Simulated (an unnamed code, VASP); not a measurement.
SnH2: VASP beside the unnamed code

```
Sn H
1.0
     5.26690    0.00000    0.00000
     0.00000    5.26690    0.00000
     0.00000    0.00000    3.40110
Sn H
2 4
Direct
  0.00000 0.00000 0.10071
  0.50000 0.50000 0.70439
  0.75002 0.75002 0.90247
  0.24998 0.24998 0.90247
  0.24998 0.75002 0.90247
  0.75002 0.24998 0.90247
```

Alike in both runs: functional PBE; k mesh 3 × 3 × 3; occupations gaussian, width 0.15 eV; no spin polarisation.

The unnamed code relaxed the structure, and its values are those at the end. VASP's run is a single point on that final structure, the one shown.

```csv
,VASP,unnamed code
version,VASP 6.6.1,unnamed code
potentials or method,"VASP PAW PBE potentials, release 64 (Sn_d, H), cutoff 500 eV","scalar-relativistic, plane waves, PAW"
valence electrons in the cell,32,32
```

|  | VASP | unnamed code | unnamed code less VASP |
| --- | --- | --- | --- |
| gap on the k mesh at the Fermi level (eV) | none | none | - |
| pressure (GPa) | -0.4 | -0.3 | +0.13 |
| rms of the force components (eV/Å) | 0.003 | 0.005 | +0.0022 |

A gap of «none» marks a metal or a gap that the smearing closes.

The k mesh is coarse, so the values compare programs but aren't converged.

Run times:

- unnamed code: 16 s of wall time on 1 thread of an Arm Neoverse V1, started by `dft run input.yaml --threads 1 --pin off --max-ram 2560MiB --backend cpu --events-out ev --progress --plain --runs-dir out`.

Each time is that of a single run on a host shared with other jobs, which can slow it. The unnamed code's time covers its whole relaxation, of 9 steps. The unnamed code was a development build.
